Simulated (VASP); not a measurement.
## Rh: single point with r2SCAN

Rh:

```
CELL_PARAMETERS angstrom
0.00000 1.90081 1.90081
1.90081 0.00000 1.90081
1.90081 1.90081 0.00000
ATOMIC_POSITIONS crystal
Rh 0.00000 0.00000 0.00000
```

```yaml
Program: VASP 6.6.1
Task: single point
Functional: r2SCAN
Potentials_or_basis: VASP PAW PBE potentials, release 64 (Rh_sv_GW)
Cutoff: 680 eV
k_mesh: 23 × 23 × 23
Occupations: fermi-dirac, width 0.1 eV
Spin: no spin polarisation
Dipole_correction: no
Further_INCAR_settings: ALGO = Normal; EDIFF = 1e-06; NBANDS = 14
```

| Item | Value |
| --- | --- |
| Pressure | 0.0 GPa |
| Band gap on the k mesh | zero (an odd number of electrons rules out a gap without spin polarisation) |

Levels at points of the mesh, in eV from the Fermi level:
| k point | band 6 | band 7 | band 8 | band 9 | band 10 | band 11 |
| --- | --- | --- | --- | --- | --- | --- |
| (0.00, 0.00, 0.00) | -3.16 | -3.16 | -3.16 | -1.06 | -1.06 | 16.47 |

It took 6.4 min on 1 thread of Intel(R) Xeon(R) Platinum 8259CL CPU @ 2.50GHz (Skylake/Cascade Lake) (shared host), peak memory 0.26 GiB.

Caveat: the PAW data sets were made with another functional, which shifts forces and pressure a little.
